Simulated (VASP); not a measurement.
# TiO2 in VASP: further runs

TiO2 is run at these levels: HSE06; tasks: single point.

Program: VASP 6.6.1. These are calculated values, not measurements. Logs are shortened: lines on timing, memory, paths and dates and some standing lists are left out, and cuts for length are marked.

### Step 1. The cell of the first run

It takes space group Fm-3m (No. 225, cubic). Conventional cell: a = 4.794 Å, b = 4.794 Å, c = 4.794 Å, α = 90.00°, β = 90.00°, γ = 90.00°. Within 2.7 Å of Ti (site symmetry m-3m) lie 8 O at 2.08 Å. Within 2.7 Å of O (site symmetry -43m) lie 4 Ti at 2.08 Å and 6 O at 2.40 Å.

### Step 2. Single point, HSE06

The input, POSCAR:

```
TiO2
1.0
    0.0000000000      2.3968272579      2.3968272579
    2.3968272579      0.0000000000      2.3968272579
    2.3968272579      2.3968272579      0.0000000000
Ti O
1 2
Direct
    0.0000000000      0.0000000000      0.0000000000
    0.2500000000      0.2500000000      0.2500000000
    0.7500000000      0.7500000000      0.7500000000
```

The input, INCAR.step1:

```
PREC = Accurate ; ENCUT = 520
EDIFF = 1E-5 ; ISMEAR = 0
SIGMA = 0.01 ; LREAL = F
LASPH = T ; NELM = 60
ALGO = Normal ; ISIF = 2
LWAVE = T ; LCHARG = F
NBANDS = 19 ; GGA = PE
KPAR = 2
```

The input, INCAR.step2:

```
PREC = Accurate ; ENCUT = 520
EDIFF = 1E-7 ; ISMEAR = 0
SIGMA = 0.01 ; LREAL = F
LASPH = T ; NELM = 60
ALGO = Normal ; ISIF = 2
LWAVE = F ; LCHARG = F
GGA = PE ; LHFCALC = T
HFSCREEN = 0.2079 ; PRECFOCK = Normal
NBANDS = 19 ; ISTART = 1
KPAR = 2
```

The input, KPOINTS:

```
regular mesh
0
Gamma
  6 6 6
```

Potentials or basis: VASP PAW PBE potentials, release 64 (Ti_sv, O).

Started as:

```
$ cat potpaw_PBE.64/Ti_sv/POTCAR potpaw_PBE.64/O/POTCAR > POTCAR
$ cp INCAR.step1 INCAR
$ mpirun -np 2 vasp_std > vasp.out
$ cp INCAR.step2 INCAR
$ mpirun -np 2 vasp_std > vasp.out
```

OUTCAR:

```text
PREC = Accurate
   ENCUT = 520
   EDIFF = 1E-7
   ISMEAR = 0
   LREAL = F
   LASPH = T
   NELM = 60
   ISIF = 2
   GGA = PE
   LHFCALC = T
   HFSCREEN = 0.2079
   PRECFOCK = Normal
   ISTART = 1

 ion  position               nearest neighbor table
   1  0.000  0.000  0.000-   3 2.08   3 2.08   3 2.08   2 2.08   3 2.08   2 2.08   2 2.08   2 2.08

   2  0.250  0.250  0.250-   1 2.08   1 2.08   1 2.08   1 2.08
   3  0.750  0.750  0.750-   1 2.08   1 2.08   1 2.08   1 2.08

  LATTYP: Found a face centered cubic cell.
 ALAT       =     4.7936545158

  Lattice vectors:

 A1 = (   0.0000000000,   2.3968272579,   2.3968272579)
 A2 = (   2.3968272579,   0.0000000000,   2.3968272579)
 A3 = (   2.3968272579,   2.3968272579,   0.0000000000)

Analysis of symmetry for initial positions (statically):
=====================================================================
 Subroutine PRICEL returns:
 Original cell was already a primitive cell.

 Routine SETGRP: Setting up the symmetry group for a
 face centered cubic supercell.

 Subroutine GETGRP returns: Found 48 space group operations
 (whereof 48 operations were pure point group operations)
 out of a pool of 48 trial point group operations.

The static configuration has the point symmetry O_h .

Analysis of symmetry for dynamics (positions and initial velocities):
=====================================================================
 Subroutine PRICEL returns:
 Original cell was already a primitive cell.

 Routine SETGRP: Setting up the symmetry group for a
 face centered cubic supercell.

 Subroutine GETGRP returns: Found 48 space group operations
 (whereof 48 operations were pure point group operations)
 out of a pool of 48 trial point group operations.

The dynamic configuration has the point symmetry O_h .

 Subroutine INISYM returns: Found 48 space group operations
 (whereof 48 operations are pure point group operations),
 and found     1 'primitive' translations

----------------------------------------------------------------------------------------

                                     Primitive cell

  volume of cell :      27.5385

  direct lattice vectors                    reciprocal lattice vectors
[... 82 lines left out ...]
   EDIFFG = 0.1E-05   stopping-criterion for IOM
   NSW    =      0    number of steps for IOM
   IBRION =     -1    ionic relax: 0-MD 1-quasi-New 2-CG
   NFREE  =      0    steps in history (QN), initial steepest desc. (CG)
   ISIF   =      2    stress and relaxation
   ISYM   =      3    0-nonsym 1-usesym 2-fastsym
   POTIM  = 0.5000    time-step for ionic-motion
   TEBEG  =    0.0;   TEEND  =   0.0 temperature during run
   PSTRESS=    0.0 pullay stress
   NELECT =      24.0000    total number of electrons
   NUPDOWN=      -1.0000    fix difference up-down
   EMIN   =  10.00;   EMAX   =-10.00  energy-range for DOS
   EFERMI =   0.00;   METHOD = LEGACY
   ISMEAR =     0;   SIGMA  =   0.01  broadening in eV -4-tet -1-fermi 0-gaus
   EFERMI_NEDOS =   21; number of points for ismear=-14 and -15
   IALGO  =     38    algorithm
   IMIX   =      1    mixing-type and parameters
     AMIX     =   0.40;   BMIX     =  1.00
     AMIX_MAG =   1.60;   BMIX_MAG =  1.00
  volume/ion in A,a.u.               =       9.18        61.95
  Fermi-wavevector in a.u.,A,eV,Ry     =   1.563742  2.955044 33.270189  2.445290
  Thomas-Fermi vector in A             =   2.666469
   LORBIT       =      0    0 simple, 1 ext, 2 COOP (PROOUT), +10 PAW based schemes
   GGA     = PE    functional components
   LHFCALC =     T    Hartree Fock is set to
   PRECFOCK=normal    Normal, Fast or Accurate (Low or Medium for compatibility)
   ENCUT4O =  -1.0   cutoff for four orbital integrals eV
   NKREDX  =     1    reduce k-point grid by
   NKREDY  =     1    reduce k-point grid by
   NKREDZ  =     1    reduce k-point grid by
   AEXX    =    0.2500 exact exchange contribution
   HFSCREEN=    0.2079 screening length (either q_TF or 0.3 A-1)
   HFSCREENC=   0.2079 screening length for correlation (either q_TF or 0.3 A-1)
   ENCUTFOCK=  -1.0 apply spherical cutoff to Coloumb kernel
   IVDW    =     0    specifies the selected vdW correction
   LEPSILON=     F    determine dielectric tensor
   LRPA    =     F    only Hartree local field effects (RPA)
 non-spin polarized calculation
 Gauss-broadening in eV      SIGMA  =   0.01
  energy-cutoff  :      520.00
  volume of cell :       27.54
 maximum number of plane-waves:       754
 NGX is ok and might be reduce to    28

 number of electron      23.9999996 magnetization

 Free energy of the ion-electron system (eV)
  ---------------------------------------------------
  ext. energy  EPLUGINS =         0.00000000
  ---------------------------------------------------
  free energy    TOTEN  =       -32.26328359 eV

  energy without entropy =      -32.26328359  energy(sigma->0) =      -32.26328359

 E-fermi :   6.6974     XC(G=0): -10.0221

 val. band max:        6.6165236296   @ k =   0.5000   0.5000   0.0000
 cond. band min:       9.2156157519   @ k =   0.0000   0.0000   0.0000
 fundamental gap:      2.5990921224
 Fermi energy:         6.6973925182

 k-point     1 :       0.0000    0.0000    0.0000
  band No.  band energies     occupation
      1     -55.6536      2.00000
      2     -30.0550      2.00000
      3     -30.0550      2.00000
      4     -30.0550      2.00000
      5     -15.0533      2.00000
      6     -10.9412      2.00000
[... 329 lines left out ...]
      6     -12.7050      2.00000
[... 11 lines left out ...]
     18      19.8810      0.00000
     19      23.7510      0.00000

------------------------ aborting loop because EDIFF is reached ----------------------------------------

  FORCE on cell =-STRESS in cart. coord.  units (eV):
  Direction    XX          YY          ZZ          XY          YZ          ZX
  --------------------------------------------------------------------------------------
  -------------------------------------------------------------------------------------
  Total       -0.5055802     -0.5055802     -0.5055802      0.0000000      0.0000000     -0.0000000
  in kB      -29.4144330    -29.4144330    -29.4144330      0.0000000      0.0000000     -0.0000000
  external PRESSURE =     -29.4144330 kB  Pullay stress =       0.0000000 kB

 VOLUME and BASIS-vectors are now :
 -----------------------------------------------------------------------------
  energy-cutoff  :      520.00
  volume of cell :       27.54
      direct lattice vectors                 reciprocal lattice vectors
     0.000000000  2.396827258  2.396827258    -0.208609110  0.208609110  0.208609110
     2.396827258  0.000000000  2.396827258     0.208609110 -0.208609110  0.208609110
     2.396827258  2.396827258  0.000000000     0.208609110  0.208609110 -0.208609110

 POSITION                                       TOTAL-FORCE (eV/Angst)
 -----------------------------------------------------------------------------------
      0.00000      0.00000      0.00000         0.000000      0.000000     -0.000000
      1.19841      1.19841      1.19841         0.000000      0.000000      0.000000
      3.59524      3.59524      3.59524        -0.000000     -0.000000      0.000000
 -----------------------------------------------------------------------------------
    total drift:                               -0.000000     -0.000000     -0.000000

  FREE ENERGIE OF THE ION-ELECTRON SYSTEM (eV)
  ---------------------------------------------------
  free  energy   TOTEN  =       -32.2632835947 eV

  energy  without entropy=      -32.2632835947  energy(sigma->0) =      -32.26328359
```

OSZICAR.step1:

```text
N       E                     dE             d eps       ncg     rms          rms(c)
DAV:   1     0.243806655067E+03    0.24381E+03   -0.13197E+04   608   0.150E+03
DAV:   2    -0.153454927365E+02   -0.25915E+03   -0.24490E+03   670   0.413E+02
DAV:   3    -0.349884334333E+02   -0.19643E+02   -0.19428E+02   685   0.118E+02
DAV:   4    -0.356405072295E+02   -0.65207E+00   -0.65066E+00   854   0.198E+01
DAV:   5    -0.356527774075E+02   -0.12270E-01   -0.12267E-01   712   0.250E+00    0.210E+01
DAV:   6    -0.266187671213E+02    0.90340E+01   -0.42435E+01   737   0.760E+01    0.954E+00
DAV:   7    -0.262844484905E+02    0.33432E+00   -0.10686E+01   721   0.293E+01    0.610E+00
DAV:   8    -0.261296911657E+02    0.15476E+00   -0.31963E-01   700   0.557E+00    0.436E+00
DAV:   9    -0.262389474012E+02   -0.10926E+00   -0.26877E+00   713   0.147E+01    0.422E+00
DAV:  10    -0.260304753194E+02    0.20847E+00   -0.82453E-01   784   0.777E+00    0.115E+00
DAV:  11    -0.260195701104E+02    0.10905E-01   -0.67978E-02   781   0.237E+00    0.537E-01
DAV:  12    -0.260171286303E+02    0.24415E-02   -0.82794E-03   685   0.791E-01    0.138E-01
DAV:  13    -0.260173914823E+02   -0.26285E-03   -0.39836E-04   688   0.155E-01    0.174E-01
DAV:  14    -0.260170253311E+02    0.36615E-03   -0.17860E-03   790   0.331E-01    0.176E-02
DAV:  15    -0.260170504203E+02   -0.25089E-04   -0.13417E-04   662   0.122E-01    0.370E-02
DAV:  16    -0.260170352844E+02    0.15136E-04   -0.21636E-05   504   0.506E-02    0.177E-02
DAV:  17    -0.260170304512E+02    0.48332E-05   -0.14644E-05   436   0.383E-02
   1 F= -.26017030E+02 E0= -.26017030E+02  d E =-.168470E-62
```

Wall time 20 min (2 MPI ranks of Intel Xeon 6975P-C (Granite Rapids), shared host); peak memory 0.25 GiB.

What came out:

```
Free energy            : -32.2633 eV
Pressure               : -2.9 GPa
Band gap on the k mesh : 2.60 eV (least direct gap 3.32 eV)
```

Caveat: the structure was generated, so it needn't be the stable form of TiO2; the PAW data sets were made with another functional, which shifts forces and pressure a little.

### Step 3. Single point, HSE06 (strain +1.0%)

The input, POSCAR:

```
TiO2
1.0
    0.0000000000      2.4207955305      2.4207955305
    2.4207955305      0.0000000000      2.4207955305
    2.4207955305      2.4207955305      0.0000000000
Ti O
1 2
Direct
    0.0000000000      0.0000000000      0.0000000000
    0.2500000000      0.2500000000      0.2500000000
    0.7500000000      0.7500000000      0.7500000000
```

The input, INCAR.step1:

```
PREC = Accurate
ENCUT = 520
EDIFF = 1E-5
ISMEAR = 0
SIGMA = 0.01
LREAL = F
LASPH = T
NELM = 80
ALGO = Normal
ISIF = 2
LWAVE = T
GGA = PE
NBANDS = 19
KPAR = 2
```

The input, INCAR.step2:

```
PREC = Accurate
ENCUT = 520
EDIFF = 1E-7
ISMEAR = 0
SIGMA = 0.01
LREAL = F
LASPH = T
NELM = 80
ALGO = Normal
ISIF = 2
LWAVE = F
LCHARG = T
GGA = PE
LHFCALC = T
HFSCREEN = 0.2079
PRECFOCK = Normal
LVHAR = T
ISTART = 1
NBANDS = 19
KPAR = 2
```

KPOINTS is that of step 2.

Potentials or basis: VASP PAW PBE potentials, release 64 (Ti_sv, O).

Started as:

```
$ cat potpaw_PBE.64/Ti_sv/POTCAR potpaw_PBE.64/O/POTCAR > POTCAR
$ cp INCAR.step1 INCAR
$ mpirun -np 2 vasp_std > vasp.out
$ cp INCAR.step2 INCAR
$ mpirun -np 2 vasp_std > vasp.out
```

Wall time 20 min (2 MPI ranks of Intel Xeon 6975P-C (Granite Rapids), shared host); peak memory 0.25 GiB.

Results (log left out):

```
Free energy            : -32.2289 eV
Pressure               : -10.6 GPa
Band gap on the k mesh : 2.56 eV (least direct gap 3.24 eV)
```

Levels at points of the mesh, in eV from the valence-band top:
| k point | band 9 | band 10 | band 11 | band 12 | band 13 | band 14 | band 15 | band 16 |
| --- | --- | --- | --- | --- | --- | --- | --- | --- |
| (0.00, 0.00, 0.00) | -6.45 | -0.98 | -0.98 | -0.98 | 2.56 | 2.56 | 6.67 | 6.67 |
| (0.50, 0.00, 0.00) | -3.66 | -3.64 | -2.80 | -2.80 | 2.87 | 2.87 | 3.99 | 6.31 |
| (0.50, 0.50, 0.00) | -5.04 | -2.27 | -2.27 | 0.00 | 3.24 | 3.36 | 4.00 | 5.37 |

Caveat: the cell differs from its parent crystal (strain +1.0%); the cell stands under tension; the structure was generated, so it needn't be the stable form of TiO2; the PAW data sets were made with another functional, which shifts forces and pressure a little. A k mesh can miss the band edges.

[end of part 1 of 2]
